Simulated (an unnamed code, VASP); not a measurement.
WS2 in VASP and in the unnamed code

The input POSCAR:

```
WS2
1.0
    3.1699462934      0.0000000000      0.0000000000
   -1.5849731467      2.7452540187      0.0000000000
    0.0000000000      0.0000000000     12.3661598469
W S
2 4
Direct
    0.3333333333      0.6666666667      0.2500000000
    0.6666666667      0.3333333333      0.7500000000
    0.6666666667      0.3333333333      0.3762748988
    0.6666666667      0.3333333333      0.1237251012
    0.3333333333      0.6666666667      0.8762748988
    0.3333333333      0.6666666667      0.6237251012
```

The input INCAR.step1:

```
  PREC = Accurate
  ENCUT = 550
  ISMEAR = -1
  SIGMA = 0.02
  LREAL = False
  LASPH = True
  NELM = 200
  LNONCOLLINEAR = True
  MAGMOM = 0 0 0 0 0 0 0 0 0 0 0 0 0 0 0 0 0 0
  LSORBIT = True
  GGA_COMPAT = False
  LMAXMIX = 4
  NBANDS = 68
  GGA = PE
  ALGO = Normal
  EDIFF = 1E-5
  LWAVE = True
  LCHARG = False
  KPAR = 4
```

Contents of INCAR.step2:

```
  PREC = Accurate
  ENCUT = 550
  EDIFF = 1E-6
  ISMEAR = -1
  SIGMA = 0.02
  LREAL = False
  LASPH = True
  NELM = 200
  ALGO = Normal
  ISIF = 2
  LWAVE = False
  LCHARG = False
  LNONCOLLINEAR = True
  MAGMOM = 0 0 0 0 0 0 0 0 0 0 0 0 0 0 0 0 0 0
  LORBIT = 11
  LSORBIT = True
  GGA_COMPAT = False
  LORBMOM = True
  LMAXMIX = 4
  METAGGA = R2SCAN
  LMIXTAU = True
  NBANDS = 68
  ISTART = 1
  KPAR = 4
```

The input KPOINTS:

```
Automatic mesh
0
Gamma
  12 12 2
```

Input for the unnamed code:

```yaml
crystal:
  lattice:
    - [3.1699462934, 0.0, 0.0]
    - [-1.5849731467, 2.7452540187, 0.0]
    - [0.0, 0.0, 12.3661598469]
  atoms:
    - { symbol: W, position: [0.3333333333, 0.6666666667, 0.25] }
    - { symbol: W, position: [0.6666666667, 0.3333333333, 0.75] }
    - { symbol: S, position: [0.6666666667, 0.3333333333, 0.3762748988] }
    - { symbol: S, position: [0.6666666667, 0.3333333333, 0.1237251012] }
    - { symbol: S, position: [0.3333333333, 0.6666666667, 0.8762748988] }
    - { symbol: S, position: [0.3333333333, 0.6666666667, 0.6237251012] }
kpoints:
  mp_grid: { grid: [12, 12, 2] }
  band_path:
    path:
      - [0.0, 0.0, 0.0]
      - [0.5, 0.0, 0.0]
      - [0.3333333333, 0.3333333333, 0.0]
      - [0.0, 0.0, 0.5]
      - [0.5, 0.0, 0.5]
      - [0.3333333333, 0.3333333333, 0.5]
      - [0.174479, 0.174479, 0.0]
    npoints: 1
hamiltonian:
  xc: r2scan
scf:
  occupations: { method: fermi_dirac, width: 0.02 }
  n_extra_bands: 10
magnetization:
  noncollinear: true
  spin_orbit: true
output:
  forces: true
  stress: true
  eigenvalues: true
  write_density: true
  write_potential: true
  elf: true
  volumetric_format: npy
```

Change from the starting cell: uniaxial_z strain -1.0%.

Alike in both runs: task single point; functional r2SCAN; k mesh 12 × 12 × 2; occupations fermi-dirac, width 0.02 eV; non-collinear spin, spin-orbit coupling.

```csv
,VASP,unnamed code
version,VASP 6.6.1,unnamed code
potentials or method,"VASP PAW PBE potentials, release 64 (W_sv, S)","plane waves, PAW"
plane-wave cutoff (eV),550,500
valence electrons in the cell,52,52
```

```tsv
	VASP	unnamed code	unnamed code less VASP
pressure (GPa)	2.0	1.5	-0.53
traceless stress, the component that is largest in VASP (GPa)	0.06	0.19	+0.134
rms of the force components (eV/Å)	0.002	0.026	+0.0248
```

VASP's potentials were made for PBE, not for r2SCAN. Atom by atom the forces differ by 0.025 eV/Å (rms over components). The functional is the same, so the differences come from potentials, cutoffs and numerics.

Time and hardware:

- unnamed code: 10 s of wall time on 1 NVIDIA H100 GPU, with 2 threads of an AMD EPYC 7R13 (Zen 3).

Each run was timed once on a host shared with other jobs, which can slow it. A run may also have computed things that aren't shown. The unnamed code was a development build. These times show the scale of the cost.
